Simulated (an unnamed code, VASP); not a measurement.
**Sr2Li3Mo in VASP and in the unnamed code**

INCAR

```
ALGO = Normal
EDIFF = 1E-6
ENCUT = 520
GGA = PE
ISIF = 2
ISMEAR = 0
ISPIN = 2
LASPH = T
LCHARG = T
LELF = T
LMAXMIX = 4
LORBIT = 11
LREAL = F
LVHAR = T
LWAVE = F
MAGMOM = 0 0 0 0 0 1
NBANDS = 34
NELM = 150
PREC = Accurate
SIGMA = 0.1
```

Contents of KPOINTS:

```
k-points
0
Gamma
  6 6 6
```

File POSCAR:

```
Sr2Li3Mo
1.0
    2.9678841205      1.7135086959      5.0015730337
   -2.9678841205      1.7135086959      5.0015730337
    0.0000000000     -3.4270173918      5.0015730337
Li Sr Mo
3 2 1
Direct
    0.0000000000      0.0000000000      0.5000000000
    0.5000000000      0.0000000000      0.0000000000
    0.0000000000      0.5000000000      0.0000000000
    0.6305921932      0.6305921932      0.6305921932
    0.3694078068      0.3694078068      0.3694078068
    0.0000000000      0.0000000000      0.0000000000
```

Input for the unnamed code:

```yaml
crystal:
  lattice:
    - [2.9678841205, 1.7135086959, 5.0015730337]
    - [-2.9678841205, 1.7135086959, 5.0015730337]
    - [0.0, -3.4270173918, 5.0015730337]
  atoms:
    - { symbol: Li, position: [0.0, 0.0, 0.5] }
    - { symbol: Li, position: [0.5, 0.0, 0.0] }
    - { symbol: Li, position: [0.0, 0.5, 0.0] }
    - { symbol: Sr, position: [0.6305921932, 0.6305921932, 0.6305921932] }
    - { symbol: Sr, position: [0.3694078068, 0.3694078068, 0.3694078068] }
    - { symbol: Mo, position: [0.0, 0.0, 0.0], spin: 1.0 }
basis:
  ecutwfc: 420
kpoints:
  mp_grid: { grid: [6, 6, 6] }
hamiltonian:
  xc: pbe
scf:
  occupations: { method: gaussian, width: 0.1 }
  lower_state_search: "off"
output:
  forces: true
  stress: true
  eigenvalues: true
  populations: true
magnetization:
  spin_polarized: true
```

Change from the starting cell: species swapped into the Er2GeRh3 type (R-3m, No. 166).

Alike in both runs: task single point; functional PBE; k mesh 6 × 6 × 6; occupations gaussian, width 0.1 eV; collinear spin.

|  | VASP | unnamed code |
| --- | --- | --- |
| version | VASP 6.6.1 | unnamed code |
| potentials or method | VASP PAW PBE potentials, release 64 (Li_sv, Sr_sv, Mo_sv) | scalar-relativistic, plane waves, PAW |
| plane-wave cutoff (eV) | 520 | 420 |
| valence electrons in the cell | 43 | 43 |

```tsv
	VASP	unnamed code	unnamed code less VASP
gap on the k mesh at the Fermi level (eV)	none	none	-
rms of the force components (eV/Å)	0.051	0.050	-0.0010
net moment per atom (μB)	0.48	0.48	+0.001
size of the moment on the site where the two differ most (μB)	2.46	2.43	-0.031
```

Site moments also hang on the region over which each program counts them. Atom by atom the forces differ by 0.001 eV/Å (rms over components). A gap of «none» marks a metal or a gap that the smearing closes. With one functional, cell and mesh, what is left measures potentials, basis and numerics.

Noted on VASP's run: the cutoff is under 1.25 times that of the potentials, so the pressure is a little rough.

Run times:

|  | VASP | unnamed code |
| --- | --- | --- |
| wall time | not given | 14 s |
| run on | 1 core | 1 thread |
| processor | AMD EPYC (Zen 3) | Intel Xeon 6975P-C (Granite Rapids) |
| launch command | `mpirun -np 1 vasp_std > vasp.out` | `dft run input.yaml --threads 1 --pin off --max-ram 2560MiB --backend cpu --events-out ev --progress --plain --runs-dir out` |

Each time is that of a single run on a host shared with other jobs, which can slow it. A run may also have computed things that aren't shown. The unnamed code was a development build. These times show the scale of the cost.
